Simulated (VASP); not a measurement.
# Ga2As (C2/m) in VASP: single point with PBE

Aim: the single point of Ga2As with PBE.

Program: VASP 6.6.1. These are calculated values, not measurements. Logs are shortened: lines on timing, memory, paths and dates and some standing lists are left out, and cuts for length are marked.

## (1) The cell of the first run

The structure is monoclinic, space group C2/m (No. 12). Conventional cell: a = 6.301 Å, b = 5.132 Å, c = 8.011 Å, α = 90.00°, β = 108.04°, γ = 90.00°. Within 3.5 Å of Ga (site symmetry m) lie 4 As at 2.63 to 2.67 Å and 4 Ga at 3.10 to 3.39 Å. Within 3.6 Å of Ga (site symmetry m) lie 6 Ga at 2.63 to 3.38 Å and 4 As at 2.68 to 3.52 Å. As (site symmetry m) has 11 Ga at 2.63 to 3.95 Å and 7 As at 3.81 to 4.12 Å within 4.2 Å.

## (2) Single point, PBE

Contents of INCAR:

```
SYSTEM = Ga2As
  ALGO = Fast
  EDIFF = 1E-7
  ENCUT = 520
  GGA = PE
  ISIF = 2
  ISMEAR = 0
  LASPH = .TRUE.
  LCHARG = .FALSE.
  LREAL = .FALSE.
  LWAVE = .FALSE.
  NBANDS = 40
  NELM = 60
  PREC = Accurate
  SIGMA = 0.1
```

Contents of KPOINTS:

```
k-points
0
G
  10 10 6
  0 0 0
```

Contents of POSCAR:

```
Ga2As
1.0
    3.1504449863     -2.5661065573      0.0060887143
    3.1504449863      2.5661065573      0.0060887143
   -2.4960272030      0.0000000000      7.6120608085
Ga As
4 2
Direct
    0.7092676910      0.7092676910      0.8555835465
    0.7213270103      0.7213270103      0.4639452588
    0.2907323090      0.2907323090      0.1444164535
    0.2786729897      0.2786729897      0.5360547412
    0.9029914024      0.9029914024      0.2026649199
    0.0970085976      0.0970085976      0.7973350801
```

Potentials or basis: VASP PAW PBE potentials, release 64 (Ga_d, As).

Launch:

```console
$ cat potpaw_PBE.64/Ga_d/POTCAR potpaw_PBE.64/As/POTCAR > POTCAR
$ mpirun -np 1 vasp_std > vasp.out
```

OUTCAR:

```text
SYSTEM = Ga2As
   EDIFF = 1E-7
   ENCUT = 520
   GGA = PE
   ISIF = 2
   ISMEAR = 0
   LASPH = .TRUE.
   LREAL = .FALSE.
   NELM = 60
   PREC = Accurate

 ion  position               nearest neighbor table
   1  0.709  0.709  0.856-   6 2.63   6 2.66   6 2.66   5 2.67
   2  0.721  0.721  0.464-   4 2.63   4 2.63   5 2.68
   3  0.291  0.291  0.144-   5 2.63   5 2.66   5 2.66   6 2.67
   4  0.279  0.279  0.536-   2 2.63   2 2.63   6 2.68
   5  0.903  0.903  0.203-   3 2.63   3 2.66   3 2.66   1 2.67   2 2.68
   6  0.097  0.097  0.797-   1 2.63   1 2.66   1 2.66   3 2.67   4 2.68

  LATTYP: Found a base centered monoclinic cell.
 ALAT       =     6.3009017400
 B/A-ratio  =     0.8145204173
 C/A-ratio  =     1.2713805623
 COS(beta)  =    -0.3097440300

  Lattice vectors:

 A1 = (   3.1504449863,  -2.5661065573,   0.0060887143)
 A2 = (   3.1504449863,   2.5661065573,   0.0060887143)
 A3 = (  -2.4960272030,   0.0000000000,   7.6120608085)

Analysis of symmetry for initial positions (statically):
=====================================================================
 Subroutine PRICEL returns:
 Original cell was already a primitive cell.

 Routine SETGRP: Setting up the symmetry group for a
 base centered monoclinic supercell.

 Subroutine GETGRP returns: Found  4 space group operations
 (whereof  4 operations were pure point group operations)
 out of a pool of  4 trial point group operations.

The static configuration has the point symmetry C_2h.

Analysis of symmetry for dynamics (positions and initial velocities):
=====================================================================
 Subroutine PRICEL returns:
 Original cell was already a primitive cell.

 Routine SETGRP: Setting up the symmetry group for a
 base centered monoclinic supercell.

 Subroutine GETGRP returns: Found  4 space group operations
 (whereof  4 operations were pure point group operations)
 out of a pool of  4 trial point group operations.

The dynamic configuration has the point symmetry C_2h.

 Subroutine INISYM returns: Found  4 space group operations
 (whereof  4 operations are pure point group operations),
 and found     1 'primitive' translations

----------------------------------------------------------------------------------------

                                     Primitive cell

  volume of cell :     123.1555

  direct lattice vectors                    reciprocal lattice vectors
     3.150444986 -2.566106557  0.006088714     0.158607225 -0.194847715  0.052007986
     3.150444986  2.566106557  0.006088714     0.158607225  0.194847715  0.052007986
    -2.496027203  0.000000000  7.612060808    -0.000253733  0.000000000  0.131287269

  length of vectors
     4.063279900  4.063279900  8.010843997     0.256567174  0.256567174  0.131287514

  position of ions in fractional coordinates (direct lattice)
     0.709267691  0.709267691  0.855583547
     0.721327010  0.721327010  0.463945259
     0.290732309  0.290732309  0.144416453
     0.278672990  0.278672990  0.536054741
     0.902991402  0.902991402  0.202664920
     0.097008598  0.097008598  0.797335080

  ion indices of the primitive-cell ions
   primitive index   ion index
                 1           1
                 2           2
                 3           3
                 4           4
                 5           5
                 6           6

----------------------------------------------------------------------------------------

 KPOINTS: k-points

Automatic generation of k-mesh.
 Grid dimensions read from file:
 generate k-points for:   10   10    6

 Generating k-lattice:

  Cartesian coordinates                     Fractional coordinates (reciprocal lattice)
     0.015860723 -0.019484772  0.005200799     0.100000000 -0.000000000  0.000000000
     0.015860723  0.019484772  0.005200799    -0.000000000  0.100000000  0.000000000
    -0.000042289  0.000000000  0.021881212     0.000000000  0.000000000  0.166666667

  Length of vectors
     0.025656717  0.025656717  0.021881252

  Shift w.r.t. Gamma in fractional coordinates (k-lattice)
     0.000000000  0.000000000  0.000000000

 Subroutine IBZKPT returns following result:
 ===========================================

 Found    172 irreducible k-points:

 Following reciprocal coordinates:
            Coordinates               Weight
  0.000000  0.000000  0.000000      1.000000
  0.100000  0.000000  0.000000      4.000000
  0.200000  0.000000  0.000000      4.000000
  0.300000  0.000000 -0.000000      4.000000
  0.400000  0.000000  0.000000      4.000000
  0.500000  0.000000  0.000000      2.000000
[... 16 lines left out ...]
  0.300000  0.300000 -0.000000      2.000000
  0.400000  0.300000  0.000000      4.000000
 [... further k-points ...]
   k-points           NKPTS =    172   k-points in BZ     NKDIM =    172   number of bands    NBANDS=     40
   number of dos      NEDOS =    301   number of ions     NIONS =      6
   total plane-waves  NPLWV =  54000
   dimension x,y,z NGX =    30 NGY =   30 NGZ =   60
   dimension x,y,z NGXF=    60 NGYF=   60 NGZF=  120
   ions per type =               4   2
   NGX,Y,Z   is equivalent  to a cutoff of  12.27, 12.27, 12.45 a.u.
   NGXF,Y,Z  is equivalent  to a cutoff of  24.55, 24.55, 24.90 a.u.
 SYSTEM =  Ga2As
   PREC   = accura    normal or accurate (medium, high low for compatibility)
   ISTART =      0    job   : 0-new  1-cont  2-samecut
   ICHARG =      2    charge: 1-file 2-atom 10-const
   ISPIN  =      1    spin polarized calculation?
   LNONCOLLINEAR =      F non collinear calculations
   LSORBIT =      F    spin-orbit coupling
   LASPH  =      T    aspherical Exc in radial PAW
   ENCUT  =  520.0 eV  38.22 Ry    6.18 a.u.   7.56  7.56 14.89*2*pi/ulx,y,z
   NELM   =     60;   NELMIN=  2; NELMDL= -5     # of ELM steps
   EDIFF  = 0.1E-06   stopping-criterion for ELM
   LREAL  =      F    real-space projection
   EDIFFG = 0.1E-05   stopping-criterion for IOM
   NSW    =      0    number of steps for IOM
   IBRION =     -1    ionic relax: 0-MD 1-quasi-New 2-CG
   NFREE  =      0    steps in history (QN), initial steepest desc. (CG)
   ISIF   =      2    stress and relaxation
   ISYM   =      2    0-nonsym 1-usesym 2-fastsym
   POTIM  = 0.5000    time-step for ionic-motion
   TEBEG  =    0.0;   TEEND  =   0.0 temperature during run
   PSTRESS=    0.0 pullay stress
   NELECT =      62.0000    total number of electrons
   NUPDOWN=      -1.0000    fix difference up-down
   EMIN   =  10.00;   EMAX   =-10.00  energy-range for DOS
   EFERMI =   0.00;   METHOD = LEGACY
   ISMEAR =     0;   SIGMA  =   0.10  broadening in eV -4-tet -1-fermi 0-gaus
   EFERMI_NEDOS =   21; number of points for ismear=-14 and -15
   IALGO  =     68    algorithm
   IMIX   =      4    mixing-type and parameters
     AMIX     =   0.40;   BMIX     =  1.00
     AMIX_MAG =   1.60;   BMIX_MAG =  1.00
  volume/ion in A,a.u.               =      20.53       138.52
  Fermi-wavevector in a.u.,A,eV,Ry     =   1.302329  2.461045 23.076311  1.696061
  Thomas-Fermi vector in A             =   2.433404
   LORBIT       =      0    0 simple, 1 ext, 2 COOP (PROOUT), +10 PAW based schemes
   GGA     = PE    functional components
   LHFCALC =     F    Hartree Fock is set to
   AEXX    =    0.0000 exact exchange contribution
   IVDW    =     0    specifies the selected vdW correction
   LEPSILON=     F    determine dielectric tensor
   LRPA    =     F    only Hartree local field effects (RPA)
 non-spin polarized calculation
 RMM-DIIS sequential band-by-band and
 Gauss-broadening in eV      SIGMA  =   0.10
  energy-cutoff  :      520.00
  volume of cell :      123.16
 maximum number of plane-waves:      3349
   NGX = 15   NGY = 15   NGZ = 29

 number of electron      62.0000011 magnetization

 Free energy of the ion-electron system (eV)
  ---------------------------------------------------
  ext. energy  EPLUGINS =         0.00000000
  ---------------------------------------------------
  free energy    TOTEN  =       -21.14269461 eV

  energy without entropy =      -21.13501376  energy(sigma->0) =      -21.13885419

 E-fermi :   4.9345     XC(G=0): -10.4006

 val. band max:        4.9323362495   @ k =   0.2000   0.0000   0.3333
 cond. band min:       4.9399807370   @ k =   0.2000   0.2000   0.3333
 fundamental gap:      0.0076444875
 Fermi energy:         4.9344754952

 k-point     1 :       0.0000    0.0000    0.0000
  band No.  band energies     occupation
      1     -10.1021      2.00000
      2     -10.0521      2.00000
      3      -9.9982      2.00000
      4      -9.9836      2.00000
      5      -9.9804      2.00000
      6      -9.9785      2.00000
[... 32 lines left out ...]
     39       9.6860      0.00000
     40      10.3307      0.00000

 k-point     2 :       0.1000    0.0000    0.0000
  band No.  band energies     occupation
      1     -10.0982      2.00000
      2     -10.0488      2.00000
      3      -9.9998      2.00000
      4      -9.9837      2.00000
      5      -9.9801      2.00000
      6      -9.9785      2.00000
[... 32 lines left out ...]
     39       9.7726      0.00000
     40      10.1588      0.00000

 k-point     3 :       0.2000    0.0000    0.0000
  band No.  band energies     occupation
      1     -10.0871      2.00000
      2     -10.0385      2.00000
      3     -10.0027      2.00000
      4      -9.9893      2.00000
      5      -9.9816      2.00000
      6      -9.9782      2.00000
[... 32 lines left out ...]
     39       9.8295      0.00000
     40      10.2091      0.00000

 k-point     4 :       0.3000    0.0000   -0.0000
  band No.  band energies     occupation
      1     -10.0707      2.00000
      2     -10.0220      2.00000
      3     -10.0056      2.00000
      4      -9.9951      2.00000
      5      -9.9869      2.00000
      6      -9.9798      2.00000
[... 32 lines left out ...]
     39      10.4298      0.00000
     40      10.5156      0.00000
[... 772 lines left out ...]
     39       9.8835      0.00000
     40      10.3181      0.00000

 k-point    23 :       0.3000    0.3000   -0.0000
  band No.  band energies     occupation
      1     -10.0924      2.00000
      2     -10.0554      2.00000
      3     -10.0258      2.00000
      4      -9.9903      2.00000
      5      -9.9869      2.00000
      6      -9.9818      2.00000
[... 32 lines left out ...]
     39       9.9926      0.00000
     40      10.4876      0.00000

 k-point    24 :       0.4000    0.3000    0.0000
  band No.  band energies     occupation
      1     -10.0898      2.00000
      2     -10.0660      2.00000
      3     -10.0246      2.00000
      4      -9.9911      2.00000
      5      -9.9864      2.00000
      6      -9.9785      2.00000
[... 32 lines left out ...]
     39      10.4684      0.00000
     40      11.0272      0.00000

 [... further k-points ...]

------------------------ aborting loop because EDIFF is reached ----------------------------------------

  FORCE on cell =-STRESS in cart. coord.  units (eV):
  Direction    XX          YY          ZZ          XY          YZ          ZX
  --------------------------------------------------------------------------------------
  -------------------------------------------------------------------------------------
  Total        0.0994770      0.1401448      0.1047830      0.0000000      0.0000000     -0.0218362
  in kB        1.2941344      1.8231975      1.3631618      0.0000000      0.0000000     -0.2840754
  external PRESSURE =       1.4934979 kB  Pullay stress =       0.0000000 kB

 VOLUME and BASIS-vectors are now :
 -----------------------------------------------------------------------------
  energy-cutoff  :      520.00
  volume of cell :      123.16
      direct lattice vectors                 reciprocal lattice vectors
     3.150444986 -2.566106557  0.006088714     0.158607225 -0.194847715  0.052007986
     3.150444986  2.566106557  0.006088714     0.158607225  0.194847715  0.052007986
    -2.496027203  0.000000000  7.612060808    -0.000253733  0.000000000  0.131287269

 POSITION                                       TOTAL-FORCE (eV/Angst)
 -----------------------------------------------------------------------------------
      2.33346      0.00000      6.52139        -0.007967      0.000000     -0.001385
      3.38698      0.00000      3.54036        -0.005501      0.000000      0.001672
      1.47140      0.00000      1.10285         0.007967      0.000000      0.001385
      0.41788      0.00000      4.08387         0.005501      0.000000     -0.001672
      5.18379      0.00000      1.55369         0.000413      0.000000      0.002692
     -1.37893      0.00000      6.07054        -0.000413      0.000000     -0.002692
 -----------------------------------------------------------------------------------
    total drift:                                0.000000      0.000000      0.000000

  FREE ENERGIE OF THE ION-ELECTRON SYSTEM (eV)
  ---------------------------------------------------
  free  energy   TOTEN  =       -21.1426946148 eV

  energy  without entropy=      -21.1350137624  energy(sigma->0) =      -21.13885419
```

Wall time 5.9 min (1 thread of AMD EPYC 9R45 (Zen 5), shared host); peak memory 0.67 GiB.

Results:

```yaml
Free_energy: -21.1427 eV
Pressure: 0.1 GPa
Largest_force: 0.008 eV/Å
Band_gap_on_the_k_mesh: zero (bands 31 and 32 overlap by 3.42 eV)
```

Forces on the atoms (eV/Å):
```
Ga  -0.008  0.000 -0.001
Ga  -0.006  0.000  0.002
Ga   0.008  0.000  0.001
Ga   0.006  0.000 -0.002
As   0.000  0.000  0.003
As   0.000  0.000 -0.003
```

Levels at points of the mesh, in eV from the Fermi level:
| k point | band 29 | band 30 | band 31 | band 32 | band 33 | band 34 |
| --- | --- | --- | --- | --- | --- | --- |
| (0.00, 0.00, 0.00) | -1.68 | -0.95 | -0.41 | -0.37 | 1.73 | 1.99 |
| (0.50, 0.00, 0.00) | -1.77 | -1.36 | 0.68 | 1.92 | 1.97 | 2.45 |
| (0.50, 0.50, 0.00) | -3.16 | -1.84 | -1.79 | -1.50 | -1.29 | 0.87 |
| (0.00, 0.00, 0.50) | -1.56 | -0.95 | -0.63 | -0.43 | 0.92 | 3.51 |
| (0.50, 0.00, 0.50) | -1.41 | -0.73 | 0.20 | 1.27 | 1.67 | 1.99 |
| (0.50, 0.50, 0.50) | -4.03 | -2.93 | -1.48 | -0.69 | -0.53 | 2.02 |
